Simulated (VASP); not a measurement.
Here is a VASP 6.6.1 calculation.

File INCAR:

```
SYSTEM = Hf4Si4CO16
  PREC = Accurate
  ENCUT = 520
  EDIFF = 1E-6
  ISMEAR = -1
  SIGMA = 0.01
  LREAL = .FALSE.
  LASPH = .TRUE.
  NELM = 120
  ALGO = Normal
  ISIF = 2
  LWAVE = .FALSE.
  LCHARG = .FALSE.
  GGA = PE
  NBANDS = 96
  GGA_COMPAT = .FALSE.
```

File KPOINTS:

```
Automatic mesh
0
Gamma
  1 1 1
  0.25 0.25 0.25
```

Contents of POSCAR:

```
Hf4Si4CO16
1.0
    6.6465279200      0.0000000000      0.0000000000
    0.0000000000      6.6465279200      0.0000000000
    0.0000000000      0.0000000000      6.0147349600
Hf Si O C
4 4 16 1
Direct
    0.0194328530     -0.0115952270     -0.0001368306
    0.4874755721      0.5100353208      0.4946286112
   -0.0184088597      0.4916825806      0.2497203967
    0.4994707071     -0.0094866073      0.7486655738
   -0.0148930391      0.4919017928      0.7502350528
    0.5423395558     -0.0391517200      0.2189655918
    0.0049365624     -0.0055893845      0.4919380521
    0.4847669398      0.5026469519     -0.0003343456
    0.0106076437      0.8083164721      0.3143609839
    0.5040287260      0.3042587084      0.8436395009
    0.1649726012      0.4858583367      0.5669150881
    0.7088311456     -0.0580522650      0.0236948097
    0.3400036872     -0.0172375715      0.0642241101
    0.8012724936      0.5120550220      0.5703242159
    0.0241751787      0.1735503129      0.3054475405
    0.4662109356      0.6763450111      0.8061412568
    0.3018825805      0.4983752479      0.1830428119
    0.8009630087      0.0145639951      0.6373858575
    0.0030111963      0.6743144773      0.9310465112
    0.4263606554      0.2005135638      0.4719385008
   -0.0264840533      0.3057676165      0.9311725350
    0.4917857924      0.8229772094      0.4336462067
    0.1752447314     -0.0122393227      0.6892380176
    0.6706406794      0.5584217872      0.1682082430
    0.5896623090      0.2080086049      0.3506362315
```

Potentials or basis: VASP PAW PBE potentials, release 64 (Hf_pv, Si, O, C).

Command:

```sh
$ cat potpaw_PBE.64/Hf_pv/POTCAR potpaw_PBE.64/Si/POTCAR potpaw_PBE.64/O/POTCAR potpaw_PBE.64/C/POTCAR > POTCAR
$ mpirun -np 1 vasp_std > vasp.out
```

**Question.** Estimate the largest force.

**Answer.** 0.915 eV/Å.

**Question.** Predict the pressure.

**Answer.** 4.8 GPa.

Forces in eV/Å, atoms in the order of the input:
```
Hf   0.009 -0.037 -0.030
Hf   0.251 -0.210 -0.137
Hf   0.229  0.325 -0.059
Hf  -0.077 -0.197  0.021
Si   0.122  0.069 -0.016
Si  -0.047  0.017  0.069
Si  -0.038  0.022  0.020
Si   0.203 -0.052 -0.024
O    0.025 -0.039 -0.134
O    0.131 -0.217 -0.107
O    0.223  0.113 -0.207
O    0.065  0.167 -0.029
O   -0.210 -0.026 -0.147
O    0.009 -0.039 -0.187
O   -0.264  0.184 -0.109
O    0.159  0.072 -0.164
O    0.048 -0.008  0.085
O   -0.228 -0.005  0.134
O    0.092  0.156  0.115
O   -0.788 -0.142  0.443
O    0.141 -0.024  0.093
O   -0.014 -0.186  0.184
O   -0.002  0.006  0.214
O    0.300 -0.029  0.042
C   -0.338  0.078 -0.070
```

Run time: the PBE single point behind this (25 atoms in its input) took 3.1 min of wall time on one MPI rank of Intel Xeon 8481C. The host was shared with other jobs, which can slow a run.
